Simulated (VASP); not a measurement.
Wanted: the native input for a VASP 6.6.1 run.

```
Task                   : single point
Functional             : PBEsol
Potentials or basis    : VASP PAW PBE potentials, release 64 (Pb_d, S)
Cutoff                 : 400 eV
k mesh                 : 4 × 4 × 1
Occupations            : fermi-dirac, width 0.1 eV
Spin                   : no spin polarisation
Dipole correction      : yes
Further INCAR settings : ALGO = Normal; EDIFF = 1e-06; NBANDS = 31; NELMDL = -8
```

The structure of Pb2S3 lies in POSCAR:

```
Pb2S3
1.0
    4.0896980000      0.0000000000      0.0000000000
    0.0000000000      3.7881670000      0.0000000000
    0.0000000000      0.0000000000     20.9029717836
Pb S
2 3
Direct
    0.0000000000      0.0000000000      0.2894325296
    0.5000000000      0.0000000000      0.4588717079
    0.9999995000      0.5000000000      0.4023920383
    0.4999995000      0.5000000000      0.5718312165
    0.4999995000      0.5000000000      0.7105674704
```

One way to write it, as run:

INCAR

```
SYSTEM = Pb2S3
PREC     = Accurate       ! precision mode
ENCUT    = 400            ! plane-wave cutoff, eV
EDIFF    = 1E-6           ! SCF threshold, eV
ISMEAR   = -1             ! smearing method
SIGMA    = 0.1            ! smearing width, eV
LREAL    = .False.        ! projectors in reciprocal space
LASPH    = .True.         ! aspherical terms in the spheres
NELM     = 120            ! most SCF steps
ALGO     = Normal         ! electronic algorithm
ISIF     = 2              ! what is computed and relaxed
LWAVE    = .False.        ! write WAVECAR
LCHARG   = .False.        ! write CHGCAR
LDIPOL   = .True.       
IDIPOL   = 3            
DIPOL    = 0.5 0.5 0.487
GGA      = PS             ! functional
NBANDS   = 31             ! bands
GGA_COMPAT= .False.      
NELMDL   = -8
```

KPOINTS

```
regular mesh
0
Gamma
  4 4 1
  0 0 0
```

Potentials or basis: VASP PAW PBE potentials, release 64 (Pb_d, S).

Run with:

```bash
$ cat potpaw_PBE.64/Pb_d/POTCAR potpaw_PBE.64/S/POTCAR > POTCAR
$ mpirun -np 1 vasp_std > vasp.out
```

Results of the run:

```
Largest force          : 2.239 eV/Å
Band gap on the k mesh : zero (bands 23 and 24 overlap by 0.69 eV)
```

Caveat: the k points lie up to 0.41 Å⁻¹ apart, too coarse for converged energies and pressures of a metal; the PAW data sets were made with another functional, which shifts forces and pressure a little; spin-orbit coupling is left out, which moves the levels of the heavy elements.

Run time: 2.8 min on 1 thread of Intel Xeon 8481C, with other jobs on the host, peak memory 0.33 GiB.
